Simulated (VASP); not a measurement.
# MnS (F-43m) in VASP: further runs

MnS is run at these levels: PBE; tasks: single point.

All numbers are computed with VASP 6.6.1; they aren't measurements. Logs are shortened: lines on timing, memory, paths and dates and some standing lists are left out, and cuts for length are marked.

## Step 1: The cell of the first run

It takes space group F-43m (No. 216, cubic). The conventional cell has a = 5.645 Å, b = 5.645 Å, c = 5.645 Å, α = 90.00°, β = 90.00°, γ = 90.00°. Mn (site symmetry -43m) has 4 S at 2.44 Å within 3.2 Å. S (site symmetry -43m) has 4 Mn at 2.44 Å within 3.2 Å.

## Step 2: Single point, PBE

File INCAR:

```
SYSTEM = MnS
PREC = Accurate ; ENCUT = 500
EDIFF = 1E-6 ; ISMEAR = 0
SIGMA = 0.05 ; LREAL = .FALSE.
LASPH = .TRUE. ; NELM = 120
ALGO = Normal ; ISIF = 2
LWAVE = .FALSE. ; LCHARG = .FALSE.
GGA = PE ; NBANDS = 16
GGA_COMPAT = .FALSE.
```

File KPOINTS:

```
Automatic mesh
0
G
  10 10 10
  0 0 0
```

File POSCAR:

```
MnS
1.0
    0.0000000000      2.8223248431      2.8223248431
    2.8223248431      0.0000000000      2.8223248431
    2.8223248431      2.8223248431      0.0000000000
Mn S
1 1
Direct
    0.0000000000      0.0000000000      0.0000000000
    0.2500000000      0.2500000000      0.2500000000
```

Potentials or basis: VASP PAW PBE potentials, release 64 (Mn_pv, S).

Launch:

```console
$ cat potpaw_PBE.64/Mn_pv/POTCAR potpaw_PBE.64/S/POTCAR > POTCAR
$ mpirun -np 1 vasp_std > vasp.out
```

OUTCAR:

```text
SYSTEM = MnS
   PREC = Accurate
   ENCUT = 500
   EDIFF = 1E-6
   ISMEAR = 0
   LREAL = .FALSE.
   LASPH = .TRUE.
   NELM = 120
   ISIF = 2
   GGA = PE

 ion  position               nearest neighbor table
   1  0.000  0.000  0.000-   2 2.44   2 2.44   2 2.44   2 2.44
   2  0.250  0.250  0.250-   1 2.44   1 2.44   1 2.44   1 2.44

  LATTYP: Found a face centered cubic cell.
 ALAT       =     5.6446496862

  Lattice vectors:

 A1 = (   0.0000000000,   2.8223248431,   2.8223248431)
 A2 = (   2.8223248431,   0.0000000000,   2.8223248431)
 A3 = (   2.8223248431,   2.8223248431,   0.0000000000)

Analysis of symmetry for initial positions (statically):
=====================================================================
 Subroutine PRICEL returns:
 Original cell was already a primitive cell.

 Routine SETGRP: Setting up the symmetry group for a
 face centered cubic supercell.

 Subroutine GETGRP returns: Found 24 space group operations
 (whereof 24 operations were pure point group operations)
 out of a pool of 48 trial point group operations.

The static configuration has the point symmetry T_d .

Analysis of symmetry for dynamics (positions and initial velocities):
=====================================================================
 Subroutine PRICEL returns:
 Original cell was already a primitive cell.

 Routine SETGRP: Setting up the symmetry group for a
 face centered cubic supercell.

 Subroutine GETGRP returns: Found 24 space group operations
 (whereof 24 operations were pure point group operations)
 out of a pool of 48 trial point group operations.

The dynamic configuration has the point symmetry T_d .

 Subroutine INISYM returns: Found 24 space group operations
 (whereof 24 operations are pure point group operations),
 and found     1 'primitive' translations

----------------------------------------------------------------------------------------

                                     Primitive cell

  volume of cell :      44.9626

  direct lattice vectors                    reciprocal lattice vectors
     0.000000000  2.822324843  2.822324843    -0.177158913  0.177158913  0.177158913
     2.822324843  0.000000000  2.822324843     0.177158913 -0.177158913  0.177158913
     2.822324843  2.822324843  0.000000000     0.177158913  0.177158913 -0.177158913

  length of vectors
     3.991370071  3.991370071  3.991370071     0.306848238  0.306848238  0.306848238

  position of ions in fractional coordinates (direct lattice)
     0.000000000  0.000000000  0.000000000
     0.250000000  0.250000000  0.250000000

  ion indices of the primitive-cell ions
   primitive index   ion index
                 1           1
                 2           2

----------------------------------------------------------------------------------------

 KPOINTS: Automatic mesh

Automatic generation of k-mesh.
 Grid dimensions read from file:
 generate k-points for:   10   10   10

 Generating k-lattice:

  Cartesian coordinates                     Fractional coordinates (reciprocal lattice)
    -0.017715891  0.017715891  0.017715891     0.100000000  0.000000000  0.000000000
     0.017715891 -0.017715891  0.017715891     0.000000000  0.100000000  0.000000000
     0.017715891  0.017715891 -0.017715891     0.000000000  0.000000000  0.100000000

  Length of vectors
     0.030684824  0.030684824  0.030684824

  Shift w.r.t. Gamma in fractional coordinates (k-lattice)
     0.000000000  0.000000000  0.000000000

 Subroutine IBZKPT returns following result:
 ===========================================

 Found     47 irreducible k-points:

 Following reciprocal coordinates:
            Coordinates               Weight
  0.000000  0.000000  0.000000      1.000000
  0.100000  0.000000  0.000000      8.000000
  0.200000  0.000000  0.000000      8.000000
  0.300000  0.000000  0.000000      8.000000
  0.400000  0.000000  0.000000      8.000000
  0.500000  0.000000  0.000000      4.000000
[... 16 lines left out ...]
  0.300000  0.300000  0.000000      6.000000
  0.400000  0.300000  0.000000     24.000000
 [... further k-points ...]
   k-points           NKPTS =     47   k-points in BZ     NKDIM =     47   number of bands    NBANDS=     16
   number of dos      NEDOS =    301   number of ions     NIONS =      2
   total plane-waves  NPLWV =  27000
   dimension x,y,z NGX =    30 NGY =   30 NGZ =   30
   dimension x,y,z NGXF=    60 NGYF=   60 NGZF=   60
   ions per type =               1   1
   NGX,Y,Z   is equivalent  to a cutoff of  12.50, 12.50, 12.50 a.u.
   NGXF,Y,Z  is equivalent  to a cutoff of  24.99, 24.99, 24.99 a.u.
 SYSTEM =  MnS
   PREC   = accura    normal or accurate (medium, high low for compatibility)
   ISTART =      0    job   : 0-new  1-cont  2-samecut
   ICHARG =      2    charge: 1-file 2-atom 10-const
   ISPIN  =      1    spin polarized calculation?
   LNONCOLLINEAR =      F non collinear calculations
   LSORBIT =      F    spin-orbit coupling
   LASPH  =      T    aspherical Exc in radial PAW
   ENCUT  =  500.0 eV  36.75 Ry    6.06 a.u.   7.28  7.28  7.28*2*pi/ulx,y,z
   NELM   =    120;   NELMIN=  2; NELMDL= -5     # of ELM steps
   EDIFF  = 0.1E-05   stopping-criterion for ELM
   LREAL  =      F    real-space projection
   EDIFFG = 0.1E-04   stopping-criterion for IOM
   NSW    =      0    number of steps for IOM
   IBRION =     -1    ionic relax: 0-MD 1-quasi-New 2-CG
   NFREE  =      0    steps in history (QN), initial steepest desc. (CG)
   ISIF   =      2    stress and relaxation
   ISYM   =      2    0-nonsym 1-usesym 2-fastsym
   POTIM  = 0.5000    time-step for ionic-motion
   TEBEG  =    0.0;   TEEND  =   0.0 temperature during run
   PSTRESS=    0.0 pullay stress
   NELECT =      19.0000    total number of electrons
   NUPDOWN=      -1.0000    fix difference up-down
   EMIN   =  10.00;   EMAX   =-10.00  energy-range for DOS
   EFERMI =   0.00;   METHOD = LEGACY
   ISMEAR =     0;   SIGMA  =   0.05  broadening in eV -4-tet -1-fermi 0-gaus
   EFERMI_NEDOS =   21; number of points for ismear=-14 and -15
   IALGO  =     38    algorithm
   IMIX   =      4    mixing-type and parameters
     AMIX     =   0.40;   BMIX     =  1.00
     AMIX_MAG =   1.60;   BMIX_MAG =  1.00
  volume/ion in A,a.u.               =      22.48       151.71
  Fermi-wavevector in a.u.,A,eV,Ry     =   1.228502  2.321531 20.534130  1.509216
  Thomas-Fermi vector in A             =   2.363425
   LORBIT       =      0    0 simple, 1 ext, 2 COOP (PROOUT), +10 PAW based schemes
   GGA     = PE    functional components
   LHFCALC =     F    Hartree Fock is set to
   AEXX    =    0.0000 exact exchange contribution
   IVDW    =     0    specifies the selected vdW correction
   LEPSILON=     F    determine dielectric tensor
   LRPA    =     F    only Hartree local field effects (RPA)
 non-spin polarized calculation
 Gauss-broadening in eV      SIGMA  =   0.05
  energy-cutoff  :      500.00
  volume of cell :       44.96
 maximum number of plane-waves:      1159
 NGX is ok and might be reduce to    30
   NGX = 15   NGY = 15   NGZ = 15

 number of electron      18.9999997 magnetization

 Free energy of the ion-electron system (eV)
  ---------------------------------------------------
  ext. energy  EPLUGINS =         0.00000000
  ---------------------------------------------------
  free energy    TOTEN  =       -12.35787398 eV

  energy without entropy =      -12.35201340  energy(sigma->0) =      -12.35494369

 E-fermi :   3.5725     XC(G=0):  -9.3139

 val. band max:        3.5714673239   @ k =  -0.3000   0.3000   0.1000
 cond. band min:       3.5736794891   @ k =   0.5000   0.3000   0.1000
 fundamental gap:      0.0022121652
 Fermi energy:         3.5724585335

 k-point     1 :       0.0000    0.0000    0.0000
  band No.  band energies     occupation
      1     -44.1081      2.00000
      2     -44.1081      2.00000
      3     -44.1081      2.00000
      4      -9.8789      2.00000
      5       0.1701      2.00000
      6       0.1701      2.00000
[... 8 lines left out ...]
     15      10.4862      0.00000
     16      10.4862      0.00000

 k-point     2 :       0.1000    0.0000    0.0000
  band No.  band energies     occupation
      1     -44.1085      2.00000
      2     -44.1081      2.00000
      3     -44.1081      2.00000
      4      -9.8286      2.00000
      5      -0.0038      2.00000
      6       0.1846      2.00000
[... 8 lines left out ...]
     15      10.6317      0.00000
     16      10.6317      0.00000

 k-point     3 :       0.2000    0.0000    0.0000
  band No.  band energies     occupation
      1     -44.1093      2.00000
      2     -44.1083      2.00000
      3     -44.1083      2.00000
      4      -9.6925      2.00000
      5      -0.4145      2.00000
      6       0.2202      2.00000
[... 8 lines left out ...]
     15      10.9263      0.00000
     16      10.9263      0.00000

 k-point     4 :       0.3000    0.0000    0.0000
  band No.  band energies     occupation
      1     -44.1104      2.00000
      2     -44.1085      2.00000
      3     -44.1085      2.00000
      4      -9.5144      2.00000
      5      -0.8649      2.00000
      6       0.2590      2.00000
[... 8 lines left out ...]
     15      11.0632      0.00000
     16      11.0632      0.00000
[... 324 lines left out ...]
 k-point    22 :      -0.2000    0.2000    0.0000
  band No.  band energies     occupation
      1     -44.1103      2.00000
      2     -44.1091      2.00000
      3     -44.1085      2.00000
      4      -9.4544      2.00000
      5      -0.7784      2.00000
      6       0.0165      2.00000
[... 8 lines left out ...]
     15      10.3510      0.00000
     16      11.3669      0.00000

 k-point    23 :       0.3000    0.3000    0.0000
  band No.  band energies     occupation
      1     -44.1104      2.00000
      2     -44.1090      2.00000
      3     -44.1090      2.00000
      4      -9.3953      2.00000
      5      -0.9242      2.00000
      6       0.2593      2.00000
[... 8 lines left out ...]
     15      12.0794      0.00000
     16      12.7287      0.00000

 k-point    24 :       0.4000    0.3000    0.0000
  band No.  band energies     occupation
      1     -44.1109      2.00000
      2     -44.1093      2.00000
      3     -44.1092      2.00000
      4      -9.2753      2.00000
      5      -1.0697      2.00000
      6       0.2089      2.00000
[... 8 lines left out ...]
     15      11.8508      0.00000
     16      13.0682      0.00000

 [... further k-points ...]
[... 5 lines left out ...]
  --------------------------------------------------------------------------------------
  -------------------------------------------------------------------------------------
  Total       -5.9433735     -5.9433735     -5.9433735      0.0000000      0.0000000      0.0000000
  in kB     -211.7837406   -211.7837406   -211.7837406      0.0000000      0.0000000      0.0000000
  external PRESSURE =    -211.7837406 kB  Pullay stress =       0.0000000 kB

 VOLUME and BASIS-vectors are now :
 -----------------------------------------------------------------------------
  energy-cutoff  :      500.00
  volume of cell :       44.96
      direct lattice vectors                 reciprocal lattice vectors
     0.000000000  2.822324843  2.822324843    -0.177158913  0.177158913  0.177158913
     2.822324843  0.000000000  2.822324843     0.177158913 -0.177158913  0.177158913
     2.822324843  2.822324843  0.000000000     0.177158913  0.177158913 -0.177158913

 POSITION                                       TOTAL-FORCE (eV/Angst)
 -----------------------------------------------------------------------------------
      0.00000      0.00000      0.00000         0.000000     -0.000000      0.000000
      1.41116      1.41116      1.41116        -0.000000      0.000000     -0.000000
 -----------------------------------------------------------------------------------
    total drift:                               -0.000000     -0.000000     -0.000000

  FREE ENERGIE OF THE ION-ELECTRON SYSTEM (eV)
  ---------------------------------------------------
  free  energy   TOTEN  =       -12.3578739821 eV

  energy  without entropy=      -12.3520133979  energy(sigma->0) =      -12.35494369
```

It took 19 s on 1 thread of AMD EPYC 9R14 (Zen 4), shared host; peak memory 0.15 GiB.

What came out:

```
Free energy            : -12.3579 eV
Pressure               : -21.2 GPa
Band gap on the k mesh : zero (an odd number of electrons rules out a gap without spin polarisation)
```

Caveat: the cell stands under tension; the run has no spin polarisation; semilocal functionals often make such compounds metallic where correlation or magnetic order opens a gap, which also shifts bond lengths.

## Step 3: Single point, PBE, collinear spin, ferromagnetic start (22.48 Å³/atom)

File INCAR:

```
PREC = Accurate
ENCUT = 500
EDIFF = 1E-6
ISMEAR = 0
SIGMA = 0.05
LREAL = False
LASPH = True
NELM = 200
ALGO = Normal
ISIF = 2
LWAVE = False
LCHARG = False
ISPIN = 2
MAGMOM = 4.62 0
LORBIT = 11
LMAXMIX = 4
GGA = PE
NBANDS = 20
GGA_COMPAT = False
```

File KPOINTS:

```
Automatic mesh
0
Gamma
  10 10 10
```

POSCAR is that of step 2.

Potentials or basis: VASP PAW PBE potentials, release 64 (Mn_pv, S).

Launch:

```console
$ cat potpaw_PBE.64/Mn_pv/POTCAR potpaw_PBE.64/S/POTCAR > POTCAR
$ mpirun -np 1 vasp_std > vasp.out
```

It took 52 s on 1 thread of AMD EPYC 9R14 (Zen 4), shared host; peak memory 0.19 GiB.

The run converged. Its results:

```
Free energy                                           : -14.0854 eV
Pressure                                              : 0.0 GPa
Band gap on the k mesh                                : zero (filled and empty bands overlap)
Net moment                                            : 4.97 μB per cell
Site moments                                          : Mn +4.37; S +0.09 μB
Valence electrons inside the program's atomic spheres : Mn 11.35; S 3.76
```

Levels at points of the mesh, in eV from the Fermi level:
Spin up:
```
           k point  band 8  band 9  band 10  band 11  band 12  band 13  band 14  band 15  band 16  band 17
(0.00, 0.00, 0.00)   -3.27   -3.27     0.10     0.10     0.10     0.81     5.74     5.74     5.74    10.52
(0.50, 0.00, 0.00)   -3.17   -3.17    -2.98    -0.88    -0.88     2.80     6.16     6.16     6.67    10.76
(0.50, 0.50, 0.00)   -3.26   -3.07    -2.79    -2.23    -2.23     2.65     4.20     8.85    10.46    10.46
```
Spin down:
```csv
k point,band 4,band 5,band 6,band 7,band 8,band 9,band 10,band 11
"(0.00, 0.00, 0.00)",-13.53,-3.28,-3.28,-3.28,0.80,0.80,1.85,2.91
"(0.50, 0.00, 0.00)",-12.92,-5.09,-3.21,-3.21,0.86,0.92,0.92,1.98
"(0.50, 0.50, 0.00)",-12.73,-5.01,-3.32,-3.32,0.02,0.82,1.21,1.27
```

Caveat: a cell with one magnetic atom can't hold antiferromagnetic order, which such compounds often take; semilocal functionals often make such compounds metallic where correlation or magnetic order opens a gap, which also shifts bond lengths.
